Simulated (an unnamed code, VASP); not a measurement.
# CuO in VASP and in the unnamed code

File INCAR:

```
SYSTEM = CuO
PREC = Accurate
ENCUT = 820
EDIFF = 1E-6
ISMEAR = -1
SIGMA = 0.05
LREAL = .FALSE.
LASPH = .TRUE.
NELM = 120
ALGO = Normal
ISIF = 2
LWAVE = .FALSE.
LCHARG = .FALSE.
GGA = PE
NBANDS = 60
GGA_COMPAT = .FALSE.
```

File KPOINTS:

```
Automatic mesh
0
G
  4 7 4
  0 0 0
```

The input POSCAR:

```
CuO
1.0
    4.6791000000     -3.4805000000      0.0000000000
    2.3395500000      1.7402500000      0.0000000000
   -0.7652000000      0.0000000000      5.0607800000
Cu O
4 4
Direct
    0.0000000000      0.5000000000      0.0000000000
    0.5000000000      0.5000000000      0.0000000000
    0.2500000000      0.0000000000      0.5000000000
    0.7500000000      0.0000000000      0.5000000000
    0.2738500000      0.4523000000      0.2500000000
    0.7738500000      0.4523000000      0.2500000000
    0.2261500000      0.5477000000      0.7500000000
    0.7261500000      0.5477000000      0.7500000000
```

Input for the unnamed code:

```yaml
crystal:
  lattice:
    - [4.6791, -3.4805, 0.0]
    - [2.33955, 1.74025, 0.0]
    - [-0.7652, 0.0, 5.06078]
  atoms:
    - { symbol: Cu, position: [0.0, 0.5, 0.0] }
    - { symbol: Cu, position: [0.5, 0.5, 0.0] }
    - { symbol: Cu, position: [0.25, 0.0, 0.5] }
    - { symbol: Cu, position: [0.75, 0.0, 0.5] }
    - { symbol: O, position: [0.27385, 0.4523, 0.25] }
    - { symbol: O, position: [0.77385, 0.4523, 0.25] }
    - { symbol: O, position: [0.22615, 0.5477, 0.75] }
    - { symbol: O, position: [0.72615, 0.5477, 0.75] }
hamiltonian:
  xc: pbe
  pseudopotentials: { kind: paw }
basis:
  ecutwfc: 420
kpoints:
  mp_grid: { grid: [4, 7, 4] }
scf:
  occupations: { method: fermi_dirac, width: 0.05 }
  lower_state_search: "off"
output:
  forces: true
  stress: true
```

Alike in both runs: task single point; functional PBE; k mesh 4 × 7 × 4; occupations fermi-dirac, width 0.05 eV; no spin polarisation.

```csv
,VASP,unnamed code
version,VASP 6.6.1,unnamed code
potentials or method,"VASP PAW PBE potentials, release 64 (Cu_sv_GW, O)","PAW, plane waves, scalar-relativistic"
plane-wave cutoff (eV),820,420
valence electrons in the cell,100,100
```

|  | VASP | unnamed code | unnamed code less VASP |
| --- | --- | --- | --- |
| pressure (GPa) | 6.2 | 6.8 | +0.68 |
| traceless stress, the component that is largest in VASP (GPa) | -2.44 | -2.44 | -0.002 |
| rms of the force components (eV/Å) | 0.075 | 0.071 | -0.0039 |

Atom by atom the forces differ by 0.004 eV/Å (rms over components). With one functional, cell and mesh, what is left measures potentials, basis and numerics.
